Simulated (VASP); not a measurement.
A run of VASP 6.6.1:

The input INCAR:

```
ALGO = Normal
EDIFF = 1E-6
ENCUT = 500
GGA = PS
GGA_COMPAT = False
ISIF = 2
ISMEAR = 0
LASPH = True
LCHARG = False
LREAL = False
LWAVE = False
NBANDS = 14
NELM = 120
PREC = Accurate
SIGMA = 0.05
```

File KPOINTS:

```
k-points
0
Gamma
  4 4 4
```

The input POSCAR:

```
RaSi
1.0
    4.4447229456      0.0000000000      0.0000000000
    0.0000000000      4.4447229456      0.0000000000
    0.0000000000      0.0000000000      4.4447229456
Ra Si
1 1
Direct
    0.0000000000      0.0000000000      0.0000000000
    0.5000000000      0.5000000000      0.5000000000
```

Potentials or basis: VASP PAW PBE potentials, release 64 (Ra_sv, Si).

Command:

```bash
$ cat potpaw_PBE.64/Ra_sv/POTCAR potpaw_PBE.64/Si/POTCAR > POTCAR
$ mpirun -np 1 vasp_std > vasp.out
```

Hardware: 1 thread of Intel(R) Xeon(R) Platinum 8259CL CPU @ 2.50GHz (Skylake/Cascade Lake) (shared host).

How long does it take, and how much memory?

Wall time 14 s on 1 thread of Intel(R) Xeon(R) Platinum 8259CL CPU @ 2.50GHz (Skylake/Cascade Lake) (shared host), peak memory 0.19 GiB. Counts: scf iterations 19, k points 10.
